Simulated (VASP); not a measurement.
Write the native input for VASP 6.6.1 that does the following.

* Task: single point
* Functional: r2SCAN
* Potentials or basis: VASP PAW PBE potentials, release 64 (Mn_pv)
* Cutoff: 520 eV
* k mesh: 11 × 11 × 11
* Occupations: fermi-dirac, width 0.05 eV
* Spin: collinear spin, antiferromagnetic start
* Starting moments: [3.833, -3.833] μB
* Dipole correction: no
* Further INCAR settings: ALGO = Normal; EDIFF = 1e-06; NBANDS = 24

Mn:

```
Mn
1.0
     3.18314    0.00000    0.00000
     0.00000    3.18314    0.00000
     0.00000    0.00000    3.18314
Mn
2
Direct
  0.00000 0.00000 0.00000
  0.50000 0.50000 0.50000
```

This isn't the form of Mn at room conditions, which is a 58-atom cubic cell.

These files were run (other wordings do the same):

POSCAR

```
Mn
1.0
    3.1831371826      0.0000000000      0.0000000000
    0.0000000000      3.1831371826      0.0000000000
    0.0000000000      0.0000000000      3.1831371826
Mn
2
Direct
    0.0000000000      0.0000000000      0.0000000000
    0.5000000000      0.5000000000      0.5000000000
```

INCAR.step1

```
SYSTEM = Mn
PREC = Accurate ; ENCUT = 520
ISMEAR = -1 ; SIGMA = 0.05
LREAL = .False. ; LASPH = .True.
NELM = 150 ; ISPIN = 2
MAGMOM = 3.833 -3.833 ; LMAXMIX = 4
NBANDS = 24 ; GGA = PE
ALGO = Normal ; EDIFF = 1E-4
LWAVE = .True. ; LCHARG = .False.
```

INCAR.step2

```
SYSTEM = Mn
PREC = Accurate ; ENCUT = 520
EDIFF = 1E-6 ; ISMEAR = -1
SIGMA = 0.05 ; LREAL = .False.
LASPH = .True. ; NELM = 150
ALGO = Normal ; ISIF = 2
LWAVE = .False. ; LCHARG = .False.
ISPIN = 2 ; MAGMOM = 3.833 -3.833
LORBIT = 11 ; LMAXMIX = 4
METAGGA = R2SCAN ; LMIXTAU = .True.
NBANDS = 24 ; ISTART = 1
```

KPOINTS

```
Automatic mesh
0
Gamma
  11 11 11
  0 0 0
```

Potentials or basis: VASP PAW PBE potentials, release 64 (Mn_pv).

Launch:

```bash
$ cat potpaw_PBE.64/Mn_pv/POTCAR > POTCAR
$ cp INCAR.step1 INCAR
$ mpirun -np 1 vasp_std > vasp.out
$ cp INCAR.step2 INCAR
$ mpirun -np 1 vasp_std > vasp.out
```

It gave:

```json
{
 "Pressure": "-5.3 GPa",
 "Band gap on the k mesh": "zero (filled and empty bands overlap)",
 "Net moment": "0.00 μB per cell",
 "Site moments": "Mn +3.98, -3.98 μB",
 "Valence electrons inside the program's atomic spheres": "Mn 11.45"
}
```

Caveat: the cell stands under tension; the antiferromagnetic order is the one typed at the start, and another may lie lower; the PAW data sets were made with another functional, which shifts forces and pressure a little.

Run time: 77 s on 1 thread of Intel(R) Xeon(R) 6975P-C (Granite Rapids) (shared host), peak memory 0.19 GiB.
